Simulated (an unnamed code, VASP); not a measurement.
# Zr3HC2 in VASP and in the unnamed code

```xyz
6
Lattice="3.3596 0.0000 0.0000 -1.6798 2.9095 0.0000 0.0000 0.0000 8.0238" Properties=species:S:1:pos:R:3 pbc="T T T"
Zr    0.0000    0.0000    4.0119
Zr    0.0000    1.9397    1.4289
Zr    1.6798    0.9698    6.5949
H     0.0000    0.0000    0.0000
C     0.0000    1.9397    5.4208
C     1.6798    0.9698    2.6031
```

Alike in both runs: task single point; functional PBEsol; k mesh 8 × 8 × 3; occupations gaussian, width 0.2 eV; no spin polarisation.

|  | VASP | unnamed code |
| --- | --- | --- |
| version | VASP 6.6.1 | unnamed code |
| potentials or method | VASP PAW PBE potentials, release 64 (Zr_sv, H, C), cutoff 520 eV | plane waves, PAW |
| valence electrons in the cell | 45 | 45 |

The unnamed code gave:

- pressure (GPa): -6.6
- traceless stress, the component that is largest in VASP (GPa): 0.48
- rms of the force components (eV/Å): 0.117

**Question.** Which values does VASP return?

**Answer.** Pressure (GPa): -6.4; traceless stress, the component that is largest in VASP (GPa): 0.47; rms of the force components (eV/Å): 0.110.

VASP's potentials were made for PBE, not for PBEsol. Atom by atom the forces differ by 0.007 eV/Å (rms over components). The functional is the same, so the differences come from potentials, cutoffs and numerics.
